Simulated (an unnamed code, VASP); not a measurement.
## Two plane-wave programs on MoS2

File INCAR:

```
SYSTEM = MoS2
PREC = Accurate ; ENCUT = 520
EDIFF = 1E-8 ; ISMEAR = -1
SIGMA = 0.05 ; LREAL = .False.
LASPH = .True. ; NELM = 100
ALGO = Normal ; ISIF = 2
LWAVE = .False. ; LCHARG = .False.
GGA = PS ; LEFG = .True.
NBANDS = 20
```

KPOINTS

```
regular mesh
0
Gamma
  13 13 13
  0 0 0
```

The input POSCAR:

```
MoS2
1.0
    1.6023119586      0.9250952406      6.2039093722
   -1.6023119586      0.9250952406      6.2039093722
    0.0000000000     -1.8501904812      6.2039093722
Mo S
1 2
Direct
    0.0000000000      0.0000000000      0.0000000000
    0.7484000000      0.7484000000      0.7484000000
    0.5849000000      0.5849000000      0.5849000000
```

Input for the unnamed code:

```yaml
crystal:
  lattice:
    - [1.6023119586, 0.9250952406, 6.2039093722]
    - [-1.6023119586, 0.9250952406, 6.2039093722]
    - [0.0, -1.8501904812, 6.2039093722]
  atoms:
    - { symbol: Mo, position: [0.0, 0.0, 0.0] }
    - { symbol: S, position: [0.7484, 0.7484, 0.7484] }
    - { symbol: S, position: [0.5849, 0.5849, 0.5849] }
kpoints:
  mp_grid: { grid: [13, 13, 13] }
scf:
  occupations: { method: fermi_dirac, width: 0.05 }
hamiltonian:
  xc: pbesol
  pseudopotentials: { kind: paw }
output:
  forces: true
  stress: true
  eigenvalues: true
  efg: { contact_densities: true }
```

Change from the starting cell: volume scaled by 1.04, PAW files.

Alike in both runs: task electric field gradients; functional PBEsol; k mesh 13 × 13 × 13; occupations fermi-dirac, width 0.05 eV; no spin polarisation.

|  | VASP | unnamed code |
| --- | --- | --- |
| version | VASP 6.6.1 | unnamed code |
| potentials or method | VASP PAW PBE potentials, release 64 (Mo_sv, S) | PAW with the unnamed code's default frozen-core files, scalar-relativistic |
| plane-wave cutoff (eV) | 520 | 420 |
| valence electrons in the cell | 26 | 26 |

|  | VASP | unnamed code | unnamed code less VASP |
| --- | --- | --- | --- |
| pressure (GPa) | -1.9 | -1.9 | +0.02 |
| traceless stress, the component that is largest in VASP (GPa) | 4.51 | 4.53 | +0.013 |
| rms of the force components (eV/Å) | 0.148 | 0.148 | -0.0003 |
| size of Vzz on the site where it differs most (V/Å²) | 89.1 | 86.4 | -2.67 |

VASP's potentials were made for PBE, not for PBEsol. Atom by atom the forces differ by 0.000 eV/Å (rms over components).

Cost of the runs:

- unnamed code: 14 s of wall time on 1 thread of an Intel Xeon Platinum 8488C (Sapphire Rapids), started by `dft run input.yaml --threads 1 --pin off --max-ram 6144MiB --backend cpu --events-out ev --progress --plain --runs-dir out`.

Each run was timed once on a host shared with other jobs, which can slow it. A run may also have computed things that aren't shown. The unnamed code was a development build.
